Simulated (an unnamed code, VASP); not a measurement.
## Two plane-wave programs on Ir3O

Contents of INCAR:

```
PREC = Accurate ; ENCUT = 600
EDIFF = 1E-6 ; ISMEAR = 0
SIGMA = 0.1 ; LREAL = False
LASPH = True ; NELM = 150
ALGO = Normal ; ISIF = 3
LWAVE = False ; LCHARG = False
ISPIN = 2 ; MAGMOM = 0.4 0.4 0.4 0.57
LORBIT = 11 ; LMAXMIX = 4
GGA = PE ; IBRION = 2
NSW = 90 ; EDIFFG = -0.04
```

Contents of KPOINTS:

```
regular mesh
0
Gamma
  6 6 6
```

Contents of POSCAR:

```
Ir3O
1.0
    3.6013170011      0.0000000000      0.0000000000
    0.0000000000      3.6013170011      0.0000000000
    0.0000000000      0.0000000000      3.6013170011
Ir O
3 1
Direct
    0.0000000000      0.5000000000      0.5000000000
    0.5000000000      0.0000000000      0.5000000000
    0.5000000000      0.5000000000      0.0000000000
    0.0000000000      0.0000000000      0.0000000000
```

Input for the unnamed code:

```yaml
crystal:
  lattice:
    - [3.6013170011, 0.0, 0.0]
    - [0.0, 3.6013170011, 0.0]
    - [0.0, 0.0, 3.6013170011]
  atoms:
    - { symbol: Ir, position: [0.0, 0.5, 0.5], spin: 0.4 }
    - { symbol: Ir, position: [0.5, 0.0, 0.5], spin: 0.4 }
    - { symbol: Ir, position: [0.5, 0.5, 0.0], spin: 0.4 }
    - { symbol: O, position: [0.0, 0.0, 0.0], spin: 0.57 }
basis:
  ecutwfc: 420
kpoints:
  mp_grid: { grid: [6, 6, 6] }
hamiltonian:
  xc: pbe
scf:
  occupations: { method: gaussian, width: 0.1 }
  lower_state_search: "off"
output:
  forces: true
  stress: true
  eigenvalues: true
  populations: true
magnetization:
  spin_polarized: true
relax:
  adjacent_minimum: "off"
  f_tol: 0.04
  max_steps: 70
  cell: { stress_tol: 0.4 }
```

Alike in both runs: task relaxation of cell and atoms; functional PBE; k mesh 6 × 6 × 6; occupations gaussian, width 0.1 eV; collinear spin.

|  | VASP | unnamed code |
| --- | --- | --- |
| version | VASP 6.6.1 | unnamed code |
| potentials or method | VASP PAW PBE potentials, release 64 (Ir, O) | scalar-relativistic, plane waves, PAW |
| plane-wave cutoff (eV) | 600 | 420 |
| valence electrons in the cell | 33 | 57 |

|  | VASP | unnamed code | unnamed code less VASP |
| --- | --- | --- | --- |
| gap on the k mesh at the Fermi level, each at its own relaxed structure (eV) | none | none | - |
| net moment per atom (μB) | 0.00 | 0.75 | +0.753 |
| size of the moment on the site where the two differ most (μB) | 0.00 | 0.87 | +0.866 |
| relaxed volume (Å³/atom) | 13.76 | 13.89 | +0.128 |
| relaxed length of the cell vector where the two differ most in proportion (Å) | 3.804 | 3.815 | +0.0117 |

The net moments are unlike, so the other rows may belong to different states. Site moments also hang on the region over which each program counts them. A gap of «none» marks a metal or a gap that the smearing closes. VASP's potentials hold 33 valence electrons a cell and the unnamed code's 57, so a difference there can come from the potentials and not from the codes.

Neither program's run includes spin-orbit coupling. Noted on VASP's run: the volume moved by over 15 %.

Cost of the runs:

|  | unnamed code | VASP |
| --- | --- | --- |
| wall time | 18 s | not given |
| run on | 1 thread | 1 core |
| processor | Intel Xeon 6975P-C (Granite Rapids) | Intel Xeon Platinum 8375C (Ice Lake) |
| launch command | `dft run input.yaml --threads 1 --pin off --max-ram 2560MiB --backend cpu --events-out ev --progress --plain --runs-dir out` | `mpirun -np 1 vasp_std > vasp.out` |

Each run was timed once on a host shared with other jobs, which can slow it. The unnamed code's time covers its whole relaxation, of 7 steps. The unnamed code was a development build.
